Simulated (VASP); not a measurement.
Here is a VASP 6.6.1 calculation.

File INCAR:

```
SYSTEM = Te2W
PREC = Accurate ; ENCUT = 400
EDIFF = 1E-6 ; ISMEAR = 0
SIGMA = 0.05 ; LREAL = .FALSE.
LASPH = .TRUE. ; NELM = 120
ALGO = Normal ; ISIF = 2
LWAVE = .FALSE. ; LCHARG = .TRUE.
LDIPOL = .TRUE. ; IDIPOL = 3
DIPOL = 0.5 0.5 0.530 ; GGA = PE
IVDW = 12 ; LELF = .TRUE.
LVHAR = .TRUE. ; LVACPOTAV = .TRUE.
NBANDS = 20 ; GGA_COMPAT = .FALSE.
NELMDL = -8
```

Contents of KPOINTS:

```
Automatic mesh
0
G
  9 9 1
  0 0 0
```

The input POSCAR:

```
Te2W
1.0
    3.5870749767      0.0000000000      0.0000000000
   -1.7935374884      3.1064980551      0.0000000000
    0.0000000000      0.0000000000     24.5340952159
W Te
1 2
Direct
    0.6666666667      1.3333333333      0.5302821316
    0.3333333333      0.6666666667      0.6046318434
    0.3333333333      0.6666666667      0.4559324198
```

Potentials or basis: VASP PAW PBE potentials, release 64 (W_sv, Te).

The run is started by

```sh
$ cat potpaw_PBE.64/W_sv/POTCAR potpaw_PBE.64/Te/POTCAR > POTCAR
$ mpirun -np 1 vasp_std > vasp.out
```

(1) Predict the band gap on the k mesh.

(2) Predict the dispersion energy per atom.

(3) Estimate the largest force.

Results:

(1) 1.01 eV.

(2) -0.372 eV.

(3) 0.408 eV/Å.

Caveat: spin-orbit coupling is left out, which moves the levels of the heavy elements.

Cost: the PBE+D3(BJ) single point behind this (3 atoms in its input) needed 88 s on one MPI rank of Intel Xeon 8259CL. The host was shared with other jobs.
